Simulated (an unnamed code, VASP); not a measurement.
## ZnS: VASP beside the unnamed code

```
CELL_PARAMETERS angstrom
3.81100 0.00000 0.00000
-1.90550 3.30042 0.00000
0.00000 0.00000 6.23400
ATOMIC_POSITIONS crystal
Zn 0.26748 0.61846 0.07218
Zn 0.66667 0.33333 0.50000
S 0.33333 0.66667 0.38500
S 0.66667 0.33333 0.88500
```

Alike in both runs: task single point; functional r2SCAN; k mesh 6 × 6 × 4; occupations gaussian, width 0.05 eV; no spin polarisation.

```csv
,VASP,unnamed code
version,VASP 6.6.1,unnamed code
potentials or method,"VASP PAW PBE potentials, release 64 (Zn, S)","scalar-relativistic, plane waves, PAW"
plane-wave cutoff (eV),520,500
valence electrons in the cell,36,36
```

|  | VASP | unnamed code | unnamed code less VASP |
| --- | --- | --- | --- |
| gap on the k mesh at the Fermi level (eV) | 1.96 | 1.97 | +0.011 |
| least direct gap on the mesh (eV) | 1.96 | 1.97 | +0.011 |
| pressure (GPa) | 4.6 | 4.4 | -0.17 |
| traceless stress, the component that is largest in VASP (GPa) | 10.05 | 9.85 | -0.199 |
| rms of the force components (eV/Å) | 2.234 | 2.191 | -0.0429 |

VASP's potentials were made for PBE, not for r2SCAN. Atom by atom the forces differ by 0.043 eV/Å (rms over components). The functional is the same, so the differences come from potentials, cutoffs and numerics.

Time and hardware:

|  | VASP | unnamed code |
| --- | --- | --- |
| wall time | not given | 13 s |
| run on | 1 core | 1 thread |
| processor | Intel Xeon 6975P-C (Granite Rapids) | Intel Xeon 6975P-C (Granite Rapids) |
| launch command | `mpirun -np 1 vasp_std > vasp.out` | `dft run input.yaml --threads 1 --pin off --max-ram 2560MiB --backend cpu --events-out ev --progress --plain --runs-dir out` |

Each time is that of a single run on a host shared with other jobs, which can slow it. A time includes anything else that the run computed. The unnamed code was a development build. These times show the scale of the cost.
